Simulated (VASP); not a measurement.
Runs of VASP 6.6.1 on K. The structure is that of space group P6_3/mmc (No. 194), or close to it. The cells are those of the table. This isn't the form of K at room conditions, which is bcc.

```csv
cell,k mesh,gap on the mesh (eV),pressure (GPa)
"a = 4.655, b = 4.655, c = 7.602 Å, angles 90.0, 90.0, 120.0°, 2 atoms",13 × 13 × 7,none,0.0
"a = 4.592, b = 4.592, c = 7.499 Å, angles 90.0, 90.0, 120.0°, 2 atoms",9 × 9 × 5,none,0.1
"a = 4.834, b = 4.834, c = 7.894 Å, angles 90.0, 90.0, 120.0°, 2 atoms",9 × 9 × 5,none,-0.3
"a = 4.776, b = 4.776, c = 7.799 Å, angles 90.0, 90.0, 120.0°, 2 atoms",9 × 9 × 5,none,-0.3
"a = 4.527, b = 4.527, c = 7.393 Å, angles 90.0, 90.0, 120.0°, 2 atoms",9 × 9 × 5,none,(a)
"a = 4.716, b = 4.716, c = 7.702 Å, angles 90.0, 90.0, 120.0°, 2 atoms",9 × 9 × 5,none,-0.1
"a = 4.655, b = 4.655, c = 7.602 Å, angles 90.0, 90.0, 120.0°, 2 atoms",9 × 9 × 5,none,0.0
"a = 4.461, b = 4.461, c = 7.284 Å, angles 90.0, 90.0, 120.0°, 2 atoms",9 × 9 × 5,none,0.6
```

Alike in all rows: task single point; level PBEsol; potentials or basis VASP PAW PBE potentials, release 64 (K_sv); no spin polarisation; cutoff (eV) 520; smearing fermi-dirac 0.1 eV.

**Question.** Estimate the missing entries.

**Answer.** (a) 0.3.

Caveats: the PAW data sets were made with another functional, which shifts forces and pressure a little.

A gap of «none» marks levels without a gap at the run's occupations.

Time and hardware: 8 timed runs behind this (PBEsol single point; inputs of 2 atoms) took 38 to 98 s of wall time each (median 49 s), on one MPI rank of Intel Xeon Platinum 8488C (Sapphire Rapids). Launch command: `mpirun -np 1 vasp_std > vasp.out`. The hosts were shared, so the times are rough.
